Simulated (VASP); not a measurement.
# NaInSe (P-6m2) in VASP: further runs

NaInSe is run at these levels: PBE; tasks: relaxation of cell and atoms, single point.

All numbers are computed with VASP 6.6.1; they aren't measurements. Logs are shortened: lines on timing, memory, paths and dates and some standing lists are left out, and cuts for length are marked.

## Step 1: The cell of the first run

The structure is hexagonal, space group P-6m2 (No. 187). The conventional cell has a = 4.371 Å, b = 4.371 Å, c = 4.518 Å, α = 90.00°, β = 90.00°, γ = 120.00°. Na (site symmetry -6m2) has 6 In at 3.39 Å and 6 Se at 3.39 Å and 8 Na at 4.37 to 4.52 Å within 4.6 Å. In (site symmetry -6m2) has 3 Se at 2.52 Å and 6 Na at 3.39 Å within 3.4 Å. Se (site symmetry -6m2) has 3 In at 2.52 Å and 6 Na at 3.39 Å within 3.4 Å.

The cell was generated, and may not be a known phase.

## Step 2: Relaxation of cell and atoms, PBE

INCAR reads:

```
SYSTEM = NaInSe
ALGO = Normal ; EDIFF = 1E-7
EDIFFG = -0.04 ; ENCUT = 500
GGA = PE ; GGA_COMPAT = .FALSE.
IBRION = 2 ; ISIF = 3
ISMEAR = 0 ; LASPH = .TRUE.
LCHARG = .FALSE. ; LREAL = .FALSE.
LWAVE = .FALSE. ; NELM = 120
NELMIN = 4 ; NSW = 90
PREC = Accurate ; SIGMA = 0.1
```

KPOINTS reads:

```
k-points
0
G
  6 6 4
  0 0 0
```

POSCAR reads:

```
NaInSe
1.0
    4.3706045100      0.0000000000      0.0000000000
   -2.1853022500      3.7850545300      0.0000000000
    0.0000000000      0.0000000000      4.5179773500
Na In Se
1 1 1
Direct
    0.0000000000      0.0000000000      0.0000000000
    0.6666666700      0.3333333300      0.5000000000
    0.3333333300      0.6666666700      0.5000000000
```

Potentials or basis: VASP PAW PBE potentials, release 64 (Na_pv, In_d, Se).

Started as:

```
$ cat potpaw_PBE.64/Na_pv/POTCAR potpaw_PBE.64/In_d/POTCAR potpaw_PBE.64/Se/POTCAR > POTCAR
$ mpirun -np 1 vasp_std > vasp.out
```

OUTCAR:

```text
SYSTEM = NaInSe
   EDIFF = 1E-7
   EDIFFG = -0.04
   ENCUT = 500
   GGA = PE
   IBRION = 2
   ISIF = 3
   ISMEAR = 0
   LASPH = .TRUE.
   LREAL = .FALSE.
   NELM = 120
   NELMIN = 4
   NSW = 90
   PREC = Accurate

 ion  position               nearest neighbor table
   1  0.000  0.000  0.000-   2 3.39   2 3.39   2 3.39   2 3.39   2 3.39   2 3.39
   2  0.667  0.333  0.500-   3 2.52   3 2.52   3 2.52   1 3.39   1 3.39   1 3.39   1 3.39   1 3.39
                             1 3.39
   3  0.333  0.667  0.500-   2 2.52   2 2.52   2 2.52

  LATTYP: Found a hexagonal cell.
 ALAT       =     4.3706045100
 C/A-ratio  =     1.0337190976

  Lattice vectors:

 A1 = (   4.3706045100,   0.0000000000,   0.0000000000)
 A2 = (  -2.1853022500,   3.7850545300,   0.0000000000)
 A3 = (   0.0000000000,   0.0000000000,   4.5179773500)

Analysis of symmetry for initial positions (statically):
=====================================================================
 Subroutine PRICEL returns:
 Original cell was already a primitive cell.

 Routine SETGRP: Setting up the symmetry group for a
 hexagonal supercell.

 Subroutine GETGRP returns: Found 12 space group operations
 (whereof 12 operations were pure point group operations)
 out of a pool of 24 trial point group operations.

The static configuration has the point symmetry D_3h.

Analysis of symmetry for dynamics (positions and initial velocities):
=====================================================================
 Subroutine PRICEL returns:
 Original cell was already a primitive cell.

 Routine SETGRP: Setting up the symmetry group for a
 hexagonal supercell.

 Subroutine GETGRP returns: Found 12 space group operations
 (whereof 12 operations were pure point group operations)
 out of a pool of 24 trial point group operations.

The dynamic configuration has the point symmetry D_3h.

 Subroutine INISYM returns: Found 12 space group operations
 (whereof 12 operations are pure point group operations),
 and found     1 'primitive' translations

----------------------------------------------------------------------------------------

                                     Primitive cell

  volume of cell :      74.7408

  direct lattice vectors                    reciprocal lattice vectors
     4.370604510  0.000000000  0.000000000     0.228801301  0.132098493  0.000000000
    -2.185302250  3.785054530  0.000000000     0.000000000  0.264196986  0.000000000
     0.000000000  0.000000000  4.517977350     0.000000000  0.000000000  0.221337984
[... 86 lines left out ...]
   IBRION =      2    ionic relax: 0-MD 1-quasi-New 2-CG
   NFREE  =      1    steps in history (QN), initial steepest desc. (CG)
   ISIF   =      3    stress and relaxation
   ISYM   =      2    0-nonsym 1-usesym 2-fastsym
   POTIM  = 0.5000    time-step for ionic-motion
   TEBEG  =    0.0;   TEEND  =   0.0 temperature during run
   PSTRESS=    0.0 pullay stress
   NELECT =      26.0000    total number of electrons
   NUPDOWN=      -1.0000    fix difference up-down
   EMIN   =  10.00;   EMAX   =-10.00  energy-range for DOS
   EFERMI =   0.00;   METHOD = LEGACY
   ISMEAR =     0;   SIGMA  =   0.10  broadening in eV -4-tet -1-fermi 0-gaus
   EFERMI_NEDOS =   21; number of points for ismear=-14 and -15
   IALGO  =     38    algorithm
   IMIX   =      4    mixing-type and parameters
     AMIX     =   0.40;   BMIX     =  1.00
     AMIX_MAG =   1.60;   BMIX_MAG =  1.00
  volume/ion in A,a.u.               =      24.91       168.13
  Fermi-wavevector in a.u.,A,eV,Ry     =   1.151366  2.175766 18.036475  1.325644
  Thomas-Fermi vector in A             =   2.288024
   LORBIT       =      0    0 simple, 1 ext, 2 COOP (PROOUT), +10 PAW based schemes
   GGA     = PE    functional components
   LHFCALC =     F    Hartree Fock is set to
   AEXX    =    0.0000 exact exchange contribution
   IVDW    =     0    specifies the selected vdW correction
   LEPSILON=     F    determine dielectric tensor
   LRPA    =     F    only Hartree local field effects (RPA)
 conjugate gradient relaxation of ions
 non-spin polarized calculation
 Gauss-broadening in eV      SIGMA  =   0.10
  energy-cutoff  :      500.00
  volume of cell :       74.74
 maximum number of plane-waves:      1920
 NGX is ok and might be reduce to    32
   NGX = 15   NGY = 15   NGZ = 17

--------------------------------------- Ionic step        1  -------------------------------------------

 number of electron      25.9999985 magnetization

 Free energy of the ion-electron system (eV)
  ---------------------------------------------------
  ext. energy  EPLUGINS =         0.00000000
  ---------------------------------------------------
  free energy    TOTEN  =        -7.53093369 eV

  energy without entropy =       -7.52093590  energy(sigma->0) =       -7.52593480

------------------------ aborting loop because EDIFF is reached ----------------------------------------

  FORCE on cell =-STRESS in cart. coord.  units (eV):
  Direction    XX          YY          ZZ          XY          YZ          ZX
  --------------------------------------------------------------------------------------
  -------------------------------------------------------------------------------------
  Total        8.2679826      8.2679825     -0.1855788      0.0000000     -0.0000000      0.0000000
  in kB      177.2362022    177.2362017     -3.9781505      0.0000002     -0.0000000      0.0000000
  external PRESSURE =     116.8314178 kB  Pullay stress =       0.0000000 kB
[... 92 lines left out ...]
  FREE ENERGIE OF THE ION-ELECTRON SYSTEM (eV)
  ---------------------------------------------------
  free  energy   TOTEN  =        -8.5184766491 eV

  energy  without entropy=       -8.5149520829  energy(sigma->0) =       -8.51671437

[... ionic steps 4 to 7 ...]

--------------------------------------- Ionic step        8  -------------------------------------------

 number of electron      25.9999982 magnetization

------------------------ aborting loop because EDIFF is reached ----------------------------------------
[... 69 lines left out ...]
--------------------------------------- Ionic step       10  -------------------------------------------

 number of electron      25.9999974 magnetization

 Free energy of the ion-electron system (eV)
  ---------------------------------------------------
  ext. energy  EPLUGINS =         0.00000000
  ---------------------------------------------------
  free energy    TOTEN  =        -8.60140310 eV

  energy without entropy =       -8.59802127  energy(sigma->0) =       -8.59971219

 E-fermi :   3.1511     XC(G=0):  -8.4927

 val. band max:        3.1382157465   @ k =   0.3333   0.0000   0.5000
 cond. band min:       3.3972959973   @ k =   0.1667   0.1667   0.5000
 fundamental gap:      0.2590802507
 Fermi energy:         3.1510779476

 k-point     1 :       0.0000    0.0000    0.0000
  band No.  band energies     occupation
      1     -21.5198      2.00000
      2     -21.5049      2.00000
      3     -21.5049      2.00000
      4     -11.2847      2.00000
      5     -11.1775      2.00000
      6     -11.1775      2.00000
[... 439 lines left out ...]
  FREE ENERGIE OF THE ION-ELECTRON SYSTEM (eV)
  ---------------------------------------------------
  free  energy   TOTEN  =        -8.6014031022 eV

  energy  without entropy=       -8.5980212726  energy(sigma->0) =       -8.59971219

 reached required accuracy - stopping structural energy minimisation
```

It took 2.2 min on 1 thread of Intel Xeon 8481C, shared host; peak memory 0.21 GiB.

Results:

- Free energy: -8.6014 eV
- Relaxed volume: 28.61 Å³/atom
- Relaxed cell: a = 4.969 Å, b = 4.969 Å, c = 4.015 Å, α = 90.00°, β = 90.00°, γ = 120.00°
- Space group after relaxing (to 0.1 Å): P-6m2 (No. 187)
- Energy gained by relaxing: 356.8 meV/atom
- Ionic steps: 10
- Pressure after relaxing: 0.0 GPa
- Band gap on the k mesh: zero (bands 13 and 14 overlap by 0.80 eV)

Step by step:
```
step  energy change (eV)  largest force (eV/Å)  pressure (GPa)  volume (Å³)
   1              0.0000                0.0000           11.68        74.74
   2             -0.9874                0.0000           -0.66        95.65
   3             -0.9875                0.0000           -0.76        95.99
   4             -1.0139                0.0000           -0.74        94.21
   5             -1.0569                0.0000           -0.61        90.16
   6             -1.0289                0.0000            0.10        81.88
   7             -1.0685                0.0000           -0.43        87.40
   8             -1.0687                0.0000           -0.41        87.04
   9             -1.0699                0.0000            0.25        85.17
  10             -1.0705                0.0000            0.00        85.84
```

Final structure:
```cif
data_structure
_symmetry_space_group_name_H-M 'P 1'
_symmetry_Int_Tables_number 1
_cell_length_a 4.9686
_cell_length_b 4.9686
_cell_length_c 4.0148
_cell_angle_alpha 90.000
_cell_angle_beta 90.000
_cell_angle_gamma 120.000
_cell_volume 85.84
loop_
_atom_site_label
_atom_site_type_symbol
_atom_site_fract_x
_atom_site_fract_y
_atom_site_fract_z
_atom_site_occupancy
Na1 Na 0.00000 0.00000 0.00000 1
In1 In 0.66667 0.33333 0.50000 1
Se1 Se 0.33333 0.66667 0.50000 1
```

Caveat: spin-orbit coupling is left out, which moves the levels of the heavy elements.

## Step 3: Single point, PBE

This run uses another cell than the first one, of 28.97 Å³/atom.

INCAR reads:

```
PREC = Accurate ; ENCUT = 500
EDIFF = 1E-6 ; ISMEAR = 0
SIGMA = 0.1 ; LREAL = False
LASPH = True ; NELM = 120
ALGO = Normal ; ISIF = 2
LWAVE = False ; LCHARG = True
GGA = PE ; LELF = True
LVHAR = True ; NBANDS = 20
GGA_COMPAT = False
```

KPOINTS reads:

```
regular mesh
0
Gamma
  6 6 4
```

POSCAR reads:

```
NaInSe
1.0
    4.9713582411     -0.0000000033      0.0000000000
   -2.4856791177      4.3053225297      0.0000000000
    0.0000000000      0.0000000000      4.0607831667
Na In Se
1 1 1
Direct
    0.0000000000      0.0000000000      0.0000000000
    0.6666666667      0.3333333333      0.5000000000
    0.3333333333      0.6666666667      0.5000000000
```

Potentials or basis: VASP PAW PBE potentials, release 64 (Na_pv, In_d, Se).

Started as:

```
$ cat potpaw_PBE.64/Na_pv/POTCAR potpaw_PBE.64/In_d/POTCAR potpaw_PBE.64/Se/POTCAR > POTCAR
$ mpirun -np 1 vasp_std > vasp.out
```

OUTCAR:

```text
PREC = Accurate
   ENCUT = 500
   EDIFF = 1E-6
   ISMEAR = 0
   LREAL = False
   LASPH = True
   NELM = 120
   ISIF = 2
   GGA = PE

 ion  position               nearest neighbor table
   1  0.000  0.000  0.000-
   2  0.667  0.333  0.500-   3 2.87   3 2.87   3 2.87
   3  0.333  0.667  0.500-   2 2.87   2 2.87   2 2.87

  LATTYP: Found a hexagonal cell.
 ALAT       =     4.9713582411
 C/A-ratio  =     0.8168357559

  Lattice vectors:

[... 667 lines left out ...]

  FORCE on cell =-STRESS in cart. coord.  units (eV):
  Direction    XX          YY          ZZ          XY          YZ          ZX
  --------------------------------------------------------------------------------------
  -------------------------------------------------------------------------------------
  Total       -0.0078308     -0.0078308     -0.1603463      0.0000000      0.0000000      0.0000000
  in kB       -0.1443535     -0.1443535     -2.9558269      0.0000000      0.0000000      0.0000000
  external PRESSURE =      -1.0815113 kB  Pullay stress =       0.0000000 kB

 VOLUME and BASIS-vectors are now :
 -----------------------------------------------------------------------------
  energy-cutoff  :      500.00
  volume of cell :       86.91
      direct lattice vectors                 reciprocal lattice vectors
     4.971358241 -0.000000003  0.000000000     0.201152271  0.116135318  0.000000000
    -2.485679118  4.305322530  0.000000000     0.000000000  0.232270636  0.000000000
     0.000000000  0.000000000  4.060783167     0.000000000  0.000000000  0.246257916

 POSITION                                       TOTAL-FORCE (eV/Angst)
 -----------------------------------------------------------------------------------
      0.00000      0.00000      0.00000        -0.000000      0.000000      0.000000
      2.48568      1.43511      2.03039         0.000000      0.000000      0.000000
      0.00000      2.87022      2.03039        -0.000000     -0.000000      0.000000
 -----------------------------------------------------------------------------------
    total drift:                                0.000001     -0.000000      0.000000

  FREE ENERGIE OF THE ION-ELECTRON SYSTEM (eV)
  ---------------------------------------------------
  free  energy   TOTEN  =        -8.6068749767 eV

  energy  without entropy=       -8.6038364503  energy(sigma->0) =       -8.60535571
```

Wall time 26 s (1 thread of Intel Xeon (Emerald Rapids), shared host); peak memory 0.2 GiB.

Results:

| Item | Value |
| --- | --- |
| Free energy | -8.6069 eV |
| Pressure | -0.1 GPa |
| Band gap on the k mesh | zero (bands 13 and 14 overlap by 0.84 eV) |

Levels at points of the mesh, in eV from the Fermi level:
| k point | band 9 | band 10 | band 11 | band 12 | band 13 | band 14 | band 15 | band 16 | band 17 | band 18 |
| --- | --- | --- | --- | --- | --- | --- | --- | --- | --- | --- |
| (0.00, 0.00, 0.00) | -12.61 | -4.11 | -2.54 | -2.54 | -1.20 | 1.93 | 1.93 | 3.42 | 4.68 | 5.08 |
| (0.50, 0.00, 0.00) | -12.32 | -6.10 | -3.24 | -1.35 | -0.83 | 2.55 | 3.94 | 4.68 | 4.73 | 6.63 |
| (0.00, 0.00, 0.50) | -12.36 | -3.68 | -2.95 | -2.23 | -2.23 | 1.30 | 2.84 | 2.84 | 5.28 | 5.92 |
| (0.50, 0.00, 0.50) | -12.13 | -5.32 | -2.88 | -2.76 | -0.51 | -0.35 | 3.64 | 3.77 | 4.53 | 5.80 |

Caveat: the k points lie up to 0.39 Å⁻¹ apart, too coarse for converged energies and pressures of a metal; spin-orbit coupling is left out, which moves the levels of the heavy elements.

The gap in the log of VASP goes by the Fermi energy; the results here count the filled bands.